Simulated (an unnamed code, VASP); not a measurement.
## SiGe: VASP beside the unnamed code

```xyz
4
Lattice="4.0145 0.0000 0.0000 -2.0072 3.4767 0.0000 0.0000 0.0000 6.1020" Properties=species:S:1:pos:R:3 pbc="T T T"
Si    2.0072    1.1589    5.3368
Si    0.0000    2.3178    2.2858
Ge    2.0072    1.1589    3.0534
Ge    0.0000    2.3178    0.0024
```

Alike in both runs: task single point; functional r2SCAN; k mesh 12 × 12 × 6; occupations gaussian, width 0.05 eV; no spin polarisation.

|  | VASP | unnamed code |
| --- | --- | --- |
| version | VASP 6.6.1 | unnamed code |
| potentials or method | VASP PAW PBE potentials, release 64 (Si, Ge_d) | scalar-relativistic, plane waves, PAW |
| plane-wave cutoff (eV) | 520 | 500 |
| valence electrons in the cell | 36 | 36 |

|  | VASP | unnamed code | unnamed code less VASP |
| --- | --- | --- | --- |
| gap on the k mesh at the Fermi level (eV) | none | none | - |
| pressure (GPa) | 1.1 | 1.1 | +0.05 |
| traceless stress, the component that is largest in VASP (GPa) | 13.49 | 13.48 | -0.007 |
| rms of the force components (eV/Å) | 0.602 | 0.602 | +0.0001 |

VASP's potentials were made for PBE, not for r2SCAN. Atom by atom the forces differ by 0.000 eV/Å (rms over components). A gap of «none» marks a metal or a gap that the smearing closes. With one functional, cell and mesh, what is left measures potentials, basis and numerics.

Time and hardware:

|  | VASP | unnamed code |
| --- | --- | --- |
| wall time | not given | 45 s |
| run on | 1 core | 1 thread |
| processor | AMD EPYC 9R45 (Zen 5) | Intel Xeon at 2.5 GHz (Skylake/Cascade Lake) |
| launch command | `mpirun -np 1 vasp_std > vasp.out` | `dft run input.yaml --threads 1 --pin off --max-ram 2560MiB --backend cpu --events-out ev --progress --plain --runs-dir out` |

Each time is that of a single run on a host shared with other jobs, which can slow it. A time includes anything else that the run computed. The unnamed code was a development build. These times show the scale of the cost.
